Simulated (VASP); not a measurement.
# Be3Te2Se (Immm) in VASP: a series of runs

The runs below take Be3Te2Se through relaxation of cell and atoms, single point, with PBE.

All numbers are computed with VASP 6.6.1; they aren't measurements. Logs are shortened: lines on timing, memory, paths and dates and some standing lists are left out, and cuts for length are marked.

## Step 1: The cell of the first run

Symmetry: Immm, No. 71, orthorhombic system. Conventional cell: a = 5.079 Å, b = 6.118 Å, c = 8.058 Å, α = 90.00°, β = 90.00°, γ = 90.00°. Be (site symmetry mm2) has 1 Te at 1.89 Å and 1 Se at 2.13 Å within 2.5 Å. Within 3.4 Å of Be (site symmetry mmm) lie 2 Se at 2.54 Å and 2 Te at 3.06 Å and 4 Be at 3.32 Å. Within 3.4 Å of Te (site symmetry mmm) lie 2 Te at 2.54 Å and 2 Se at 3.06 Å and 4 Be at 3.17 Å. Te (site symmetry mmm) has 2 Be at 1.89 Å and 2 Te at 2.54 Å within 2.6 Å. Within 2.8 Å of Se (site symmetry mmm) lie 4 Be at 2.13 to 2.54 Å.

The cell was generated, and may not be a known phase.

## Step 2: Relaxation of cell and atoms, PBE

INCAR

```
  PREC = Accurate
  ENCUT = 600
  EDIFF = 1E-7
  ISMEAR = 0
  SIGMA = 0.15
  LREAL = False
  LASPH = True
  NELM = 120
  ALGO = Normal
  ISIF = 3
  LWAVE = False
  LCHARG = False
  GGA = PE
  IBRION = 2
  NSW = 36
  EDIFFG = -0.08
  GGA_COMPAT = False
  NELMIN = 4
```

KPOINTS

```
Automatic mesh
0
Gamma
  3 3 3
```

POSCAR

```
Be3Te2Se
1.0
   -2.5396874200      3.0591420300      4.0288847200
    2.5396874200     -3.0591420300      4.0288847200
    2.5396874200      3.0591420300     -4.0288847200
Be Te Se
3 2 1
Direct
    0.7351523500      0.7351523500      0.0000000000
    0.2648476500      0.2648476500      0.0000000000
    0.0000000000      0.5000000000      0.5000000000
    0.5000000000      0.0000000000      0.5000000000
    0.5000000000      0.5000000000      0.0000000000
    0.0000000000      0.0000000000      0.0000000000
```

Potentials or basis: VASP PAW PBE potentials, release 64 (Be, Te, Se).

Run with:

```console
cat potpaw_PBE.64/Be/POTCAR potpaw_PBE.64/Te/POTCAR potpaw_PBE.64/Se/POTCAR > POTCAR
mpirun -np 1 vasp_std > vasp.out
```

OUTCAR:

```text
PREC = Accurate
   ENCUT = 600
   EDIFF = 1E-7
   ISMEAR = 0
   LREAL = False
   LASPH = True
   NELM = 120
   ISIF = 3
   GGA = PE
   IBRION = 2
   NSW = 36
   EDIFFG = -0.08
   NELMIN = 4

 ion  position               nearest neighbor table
   1  0.735  0.735  0.000-   5 1.89   6 2.13
   2  0.265  0.265  0.000-   5 1.89   6 2.13
   3  0.000  0.500  0.500-   6 2.54   6 2.54
   4  0.500  0.000  0.500-   5 2.54   5 2.54   6 3.06   6 3.06
   5  0.500  0.500  0.000-   1 1.89   2 1.89   4 2.54   4 2.54
   6  0.000  0.000  0.000-   1 2.13   2 2.13   3 2.54   3 2.54   4 3.06   4 3.06

  LATTYP: Found a body centered orthorhombic cell.
 ALAT       =     5.0793748400
 B/A-ratio  =     1.2045348596
 C/A-ratio  =     1.5863703101

  Lattice vectors:

 A1 = (  -2.5396874200,   3.0591420300,   4.0288847200)
 A2 = (   2.5396874200,  -3.0591420300,   4.0288847200)
 A3 = (   2.5396874200,   3.0591420300,  -4.0288847200)

Analysis of symmetry for initial positions (statically):
=====================================================================
 Subroutine PRICEL returns:
 Original cell was already a primitive cell.

 Routine SETGRP: Setting up the symmetry group for a
 body centered orthorhombic supercell.

 Subroutine GETGRP returns: Found  8 space group operations
 (whereof  8 operations were pure point group operations)
 out of a pool of  8 trial point group operations.

The static configuration has the point symmetry D_2h.

Analysis of symmetry for dynamics (positions and initial velocities):
=====================================================================
 Subroutine PRICEL returns:
 Original cell was already a primitive cell.

 Routine SETGRP: Setting up the symmetry group for a
 body centered orthorhombic supercell.

 Subroutine GETGRP returns: Found  8 space group operations
 (whereof  8 operations were pure point group operations)
 out of a pool of  8 trial point group operations.

The dynamic configuration has the point symmetry D_2h.

 Subroutine INISYM returns: Found  8 space group operations
 (whereof  8 operations are pure point group operations),
 and found     1 'primitive' translations

----------------------------------------------------------------------------------------

                                     Primitive cell

  volume of cell :     125.2059

  direct lattice vectors                    reciprocal lattice vectors
    -2.539687420  3.059142030  4.028884720     0.000000000  0.163444520  0.124103824
     2.539687420 -3.059142030  4.028884720     0.196874622  0.000000000  0.124103824
     2.539687420  3.059142030 -4.028884720     0.196874622  0.163444520  0.000000000

  length of vectors
     5.660412903  5.660412903  5.660412903     0.205221515  0.232725967  0.255878346

  position of ions in fractional coordinates (direct lattice)
     0.735152350  0.735152350  0.000000000
     0.264847650  0.264847650  0.000000000
     0.000000000  0.500000000  0.500000000
     0.500000000  0.000000000  0.500000000
     0.500000000  0.500000000  0.000000000
     0.000000000  0.000000000  0.000000000

  ion indices of the primitive-cell ions
   primitive index   ion index
                 1           1
                 2           2
                 3           3
                 4           4
                 5           5
                 6           6

----------------------------------------------------------------------------------------

 KPOINTS: Automatic mesh

Automatic generation of k-mesh.
 Grid dimensions read from file:
 generate k-points for:    3    3    3

 Generating k-lattice:

  Cartesian coordinates                     Fractional coordinates (reciprocal lattice)
     0.000000000  0.054481507  0.041367941     0.333333333  0.000000000 -0.000000000
     0.065624874  0.000000000  0.041367941     0.000000000  0.333333333 -0.000000000
     0.065624874  0.054481507  0.000000000     0.000000000  0.000000000  0.333333333

  Length of vectors
     0.068407172  0.077575322  0.085292782

  Shift w.r.t. Gamma in fractional coordinates (k-lattice)
     0.000000000  0.000000000  0.000000000

 Subroutine IBZKPT returns following result:
 ===========================================

 Found      8 irreducible k-points:

 Following reciprocal coordinates:
            Coordinates               Weight
  0.000000  0.000000  0.000000      1.000000
  0.333333  0.000000  0.000000      4.000000
 -0.000000  0.333333  0.000000      4.000000
  0.333333  0.333333  0.000000      8.000000
 -0.333333  0.333333  0.000000      4.000000
 -0.333333  0.333333  0.333333      2.000000
  0.333333 -0.333333  0.333333      2.000000
 -0.333333 -0.333333  0.333333      2.000000
   k-points           NKPTS =      8   k-points in BZ     NKDIM =      8   number of bands    NBANDS=     16
   number of dos      NEDOS =    301   number of ions     NIONS =      6
   total plane-waves  NPLWV = 110592
   dimension x,y,z NGX =    48 NGY =   48 NGZ =   48
   dimension x,y,z NGXF=    96 NGYF=   96 NGZF=   96
   ions per type =               3   2   1
   NGX,Y,Z   is equivalent  to a cutoff of  14.10, 14.10, 14.10 a.u.
   NGXF,Y,Z  is equivalent  to a cutoff of  28.20, 28.20, 28.20 a.u.
 SYSTEM =  unknown system
   PREC   = accura    normal or accurate (medium, high low for compatibility)
   ISTART =      0    job   : 0-new  1-cont  2-samecut
   ICHARG =      2    charge: 1-file 2-atom 10-const
   ISPIN  =      1    spin polarized calculation?
   LNONCOLLINEAR =      F non collinear calculations
   LSORBIT =      F    spin-orbit coupling
   LASPH  =      T    aspherical Exc in radial PAW
   ENCUT  =  600.0 eV  44.10 Ry    6.64 a.u.  11.31 11.31 11.31*2*pi/ulx,y,z
   NELM   =    120;   NELMIN=  4; NELMDL= -5     # of ELM steps
   EDIFF  = 0.1E-06   stopping-criterion for ELM
   LREAL  =      F    real-space projection
   EDIFFG = -.8E-01   stopping-criterion for IOM
   NSW    =     36    number of steps for IOM
   IBRION =      2    ionic relax: 0-MD 1-quasi-New 2-CG
   NFREE  =      1    steps in history (QN), initial steepest desc. (CG)
   ISIF   =      3    stress and relaxation
   ISYM   =      2    0-nonsym 1-usesym 2-fastsym
   POTIM  = 0.5000    time-step for ionic-motion
   TEBEG  =    0.0;   TEEND  =   0.0 temperature during run
   PSTRESS=    0.0 pullay stress
   NELECT =      24.0000    total number of electrons
   NUPDOWN=      -1.0000    fix difference up-down
   EMIN   =  10.00;   EMAX   =-10.00  energy-range for DOS
   EFERMI =   0.00;   METHOD = LEGACY
   ISMEAR =     0;   SIGMA  =   0.15  broadening in eV -4-tet -1-fermi 0-gaus
   EFERMI_NEDOS =   21; number of points for ismear=-14 and -15
   IALGO  =     38    algorithm
   IMIX   =      4    mixing-type and parameters
     AMIX     =   0.40;   BMIX     =  1.00
     AMIX_MAG =   1.60;   BMIX_MAG =  1.00
  volume/ion in A,a.u.               =      20.87       140.82
  Fermi-wavevector in a.u.,A,eV,Ry     =   0.943924  1.783758 12.122687  0.890992
  Thomas-Fermi vector in A             =   2.071679
   LORBIT       =      0    0 simple, 1 ext, 2 COOP (PROOUT), +10 PAW based schemes
   GGA     = PE    functional components
   LHFCALC =     F    Hartree Fock is set to
   AEXX    =    0.0000 exact exchange contribution
   IVDW    =     0    specifies the selected vdW correction
   LEPSILON=     F    determine dielectric tensor
   LRPA    =     F    only Hartree local field effects (RPA)
 conjugate gradient relaxation of ions
 non-spin polarized calculation
 Gauss-broadening in eV      SIGMA  =   0.15
  energy-cutoff  :      600.00
  volume of cell :      125.21
 maximum number of plane-waves:      4185
 NGX is ok and might be reduce to    48

--------------------------------------- Ionic step        1  -------------------------------------------

 number of electron      23.9999999 magnetization

 Free energy of the ion-electron system (eV)
  ---------------------------------------------------
  ext. energy  EPLUGINS =         0.00000000
  ---------------------------------------------------
  free energy    TOTEN  =       -11.14741334 eV

  energy without entropy =      -11.09922125  energy(sigma->0) =      -11.12331730

 E-fermi :   6.1026     XC(G=0):  -9.2213

 val. band max:        6.0617463480   @ k =   0.3333   0.0000   0.0000
 cond. band min:       6.1260631576   @ k =  -0.3333   0.3333   0.0000
 fundamental gap:      0.0643168097
 Fermi energy:         6.1026397841

 k-point     1 :       0.0000    0.0000    0.0000
  band No.  band energies     occupation
      1      -9.9966      2.00000
      2      -8.3924      2.00000
      3      -3.6489      2.00000
      4      -2.4620      2.00000
      5      -1.4015      2.00000
      6      -0.5045      2.00000
[... 8 lines left out ...]
     15       7.0155      0.00000
     16       8.2978      0.00000

 k-point     2 :       0.3333    0.0000    0.0000
  band No.  band energies     occupation
      1      -9.8097      2.00000
      2      -8.6282      2.00000
      3      -3.8699      2.00000
      4      -2.4895      2.00000
      5      -1.6010      2.00000
      6      -0.2693      2.00000
[... 8 lines left out ...]
     15       6.8479      0.00000
     16       8.3908      0.00000
[... 414 lines left out ...]
 POSITION                                       TOTAL-FORCE (eV/Angst)
 -----------------------------------------------------------------------------------
      0.00000      0.00000      6.99058         0.000000     -0.000000      0.066304
      0.00000      0.00000      2.09495        -0.000000      0.000000     -0.066304
      2.80601      0.00000      0.00000        -0.000000      0.000000     -0.000000
      0.00000      3.08746      0.00000        -0.000000      0.000000     -0.000000
      0.00000      0.00000      4.54276        -0.000000      0.000000     -0.000000
      0.00000      0.00000      0.00000        -0.000000      0.000000     -0.000000
 -----------------------------------------------------------------------------------
    total drift:                                0.000000     -0.000000     -0.000000

  FREE ENERGIE OF THE ION-ELECTRON SYSTEM (eV)
  ---------------------------------------------------
  free  energy   TOTEN  =       -14.7372103811 eV

  energy  without entropy=      -14.6849900616  energy(sigma->0) =      -14.71110022

--------------------------------------- Ionic step        9  -------------------------------------------

 number of electron      24.0000000 magnetization

 Free energy of the ion-electron system (eV)
  ---------------------------------------------------
  ext. energy  EPLUGINS =         0.00000000
  ---------------------------------------------------
  free energy    TOTEN  =       -14.73934259 eV

  energy without entropy =      -14.68631442  energy(sigma->0) =      -14.71282851

 E-fermi :   3.9450     XC(G=0):  -8.3578

 val. band max:        3.9201799868   @ k =  -0.0000   0.3333   0.0000
 cond. band min:       4.0267791647   @ k =   0.3333   0.0000   0.0000
 fundamental gap:      0.1065991779
 Fermi energy:         3.9450303224

 k-point     1 :       0.0000    0.0000    0.0000
  band No.  band energies     occupation
      1     -10.6620      2.00000
      2      -9.3124      2.00000
      3      -5.8091      2.00000
      4      -2.5612      2.00000
      5      -2.2006      2.00000
      6      -1.6467      2.00000
[... 8 lines left out ...]
     15       5.4231      0.00000
     16       5.9846      0.00000

 k-point     2 :       0.3333    0.0000    0.0000
  band No.  band energies     occupation
      1     -10.4793      2.00000
      2      -9.5446      2.00000
      3      -5.9880      2.00000
      4      -2.5325      2.00000
      5      -2.2650      2.00000
      6      -1.6702      2.00000
[... 8 lines left out ...]
     15       4.7638      0.00000
     16       6.1332      0.00000
[... 125 lines left out ...]
 VOLUME and BASIS-vectors are now :
 -----------------------------------------------------------------------------
  energy-cutoff  :      600.00
  volume of cell :      158.50
      direct lattice vectors                 reciprocal lattice vectors
    -2.819091956  3.090485054  4.548035769     0.000000000  0.161786901  0.109937570
     2.819091956 -3.090485054  4.548035769     0.177362075  0.000000000  0.109937570
     2.819091956  3.090485054 -4.548035769     0.177362075  0.161786901  0.000000000

 POSITION                                       TOTAL-FORCE (eV/Angst)
 -----------------------------------------------------------------------------------
      2.81909      3.09049      2.45631        -0.000000      0.000000      0.022262
      0.00000      0.00000      2.09173         0.000000      0.000000     -0.022262
      2.81909      0.00000      0.00000        -0.000000     -0.000000      0.000000
      0.00000      3.09049      0.00000        -0.000000     -0.000000      0.000000
      0.00000      0.00000      4.54804        -0.000000     -0.000000      0.000000
      0.00000      0.00000      0.00000        -0.000000     -0.000000      0.000000
 -----------------------------------------------------------------------------------
    total drift:                               -0.000000     -0.000000      0.000000

  FREE ENERGIE OF THE ION-ELECTRON SYSTEM (eV)
  ---------------------------------------------------
  free  energy   TOTEN  =       -14.7393425925 eV

  energy  without entropy=      -14.6863144190  energy(sigma->0) =      -14.71282851

 reached required accuracy - stopping structural energy minimisation
```

Wall time 7.3 min (1 thread of Intel Xeon (Emerald Rapids), shared host); peak memory 0.35 GiB.

What came out:

| Quantity | Value |
| --- | --- |
| Free energy | -14.7393 eV |
| Relaxed volume | 26.42 Å³/atom |
| Relaxed cell | a = 6.179 Å, b = 6.179 Å, c = 6.179 Å, α = 125.71°, β = 119.98°, γ = 85.21° |
| Space group after relaxing (to 0.1 Å) | Immm (No. 71) |
| Energy gained by relaxing | 598.7 meV/atom |
| Ionic steps | 9 |
| Pressure after relaxing | 0.1 GPa |
| Largest force after relaxing | 0.022 eV/Å |
| Band gap on the k mesh | zero (bands 12 and 13 overlap by 0.92 eV) |

Forces on the atoms (eV/Å):
```
Be   0.000  0.000  0.022
Be   0.000  0.000 -0.022
Be   0.000  0.000  0.000
Te   0.000  0.000  0.000
Te   0.000  0.000  0.000
Se   0.000  0.000  0.000
```

Step by step:
```tsv
step	energy change (eV)	largest force (eV/Å)	pressure (GPa)	volume (Å³)
1	0.0000	7.3472	20.23	125.21
2	-3.3373	0.2418	-2.38	177.82
3	-3.5760	0.3480	0.00	158.44
4	-3.5791	0.2382	-0.49	160.75
5	-3.5795	0.2722	-0.34	160.00
6	-3.5786	0.3069	-0.19	159.26
7	-3.5875	0.1806	0.08	158.24
8	-3.5898	0.0663	0.31	157.42
9	-3.5919	0.0223	0.08	158.50
```

Final structure:
```
Be Te Se
1.0
    -2.81909    3.09049    4.54804
     2.81909   -3.09049    4.54804
     2.81909    3.09049   -4.54804
Be Te Se
3 2 1
Cartesian
  2.8191 3.0905 2.4563
  0.0000 0.0000 2.0917
  2.8191 0.0000 0.0000
  0.0000 3.0905 0.0000
  0.0000 0.0000 4.5480
  0.0000 0.0000 0.0000
```

Caveat: the k points lie up to 0.44 Å⁻¹ apart in the final cell, too coarse for converged energies and pressures of a metal; the volume moved by over 15 % at a fixed basis, so the end points are rough; spin-orbit coupling is left out, which moves the levels of the heavy elements.

## Step 3: Single point, PBE

This run uses another cell than the first one, of 23.00 Å³/atom.

INCAR

```
SYSTEM = Be3Te2Se
PREC = Accurate ; ENCUT = 600
EDIFF = 1E-6 ; ISMEAR = 0
SIGMA = 0.15 ; LREAL = .FALSE.
LASPH = .TRUE. ; NELM = 120
ALGO = Normal ; ISIF = 2
LWAVE = .FALSE. ; LCHARG = .FALSE.
GGA = PE ; NBANDS = 21
GGA_COMPAT = .FALSE.
```

KPOINTS

```
Automatic mesh
0
G
  3 3 3
  0 0 0
```

POSCAR

```
Be3Te2Se
1.0
   -2.2064679885      2.1947240722      7.1253394705
    2.2064679885     -2.1947240722      7.1253394705
    2.2064679885      2.1947240722     -7.1253394705
Be Te Se
3 2 1
Direct
    0.9292937286      0.9292937286      0.0000000000
    0.0707062714      0.0707062714      0.0000000000
    0.5000000000      0.0000000000      0.5000000000
    0.2357993070      0.2357993070      0.0000000000
    0.7642006930      0.7642006930      0.0000000000
    0.5000000000      0.5000000000      0.0000000000
```

Potentials or basis: VASP PAW PBE potentials, release 64 (Be, Te, Se).

Run with:

```console
cat potpaw_PBE.64/Be/POTCAR potpaw_PBE.64/Te/POTCAR potpaw_PBE.64/Se/POTCAR > POTCAR
mpirun -np 1 vasp_std > vasp.out
```

Wall time 93 s (1 thread of Intel Xeon 8481C, shared host); peak memory 0.54 GiB.

Results (log left out):

```yaml
Free_energy: -18.8685 eV
Pressure: -0.3 GPa
Largest_force: 0.095 eV/Å
Band_gap_on_the_k_mesh: zero (bands 12 and 13 overlap by 1.49 eV)
```

Forces on the atoms (eV/Å):
```
Be   0.000  0.000  0.001
Be   0.000  0.000 -0.001
Be   0.000  0.000  0.000
Te   0.000  0.000  0.095
Te   0.000  0.000 -0.095
Se   0.000  0.000  0.000
```

Stress tensor (GPa, compression positive):
```
-0.16  0.00  0.00
 0.00 -0.35  0.00
 0.00  0.00 -0.49
```

Levels at points of the mesh, in eV from the Fermi level:
| k point | band 10 | band 11 | band 12 | band 13 | band 14 | band 15 |
| --- | --- | --- | --- | --- | --- | --- |
| (0.00, 0.00, 0.00) | -1.87 | -1.62 | 0.95 | 1.33 | 2.02 | 2.29 |

Caveat: the k points lie up to 0.50 Å⁻¹ apart, too coarse for converged energies and pressures of a metal; spin-orbit coupling is left out, which moves the levels of the heavy elements.

The gap in the log of VASP goes by the Fermi energy; the results here count the filled bands.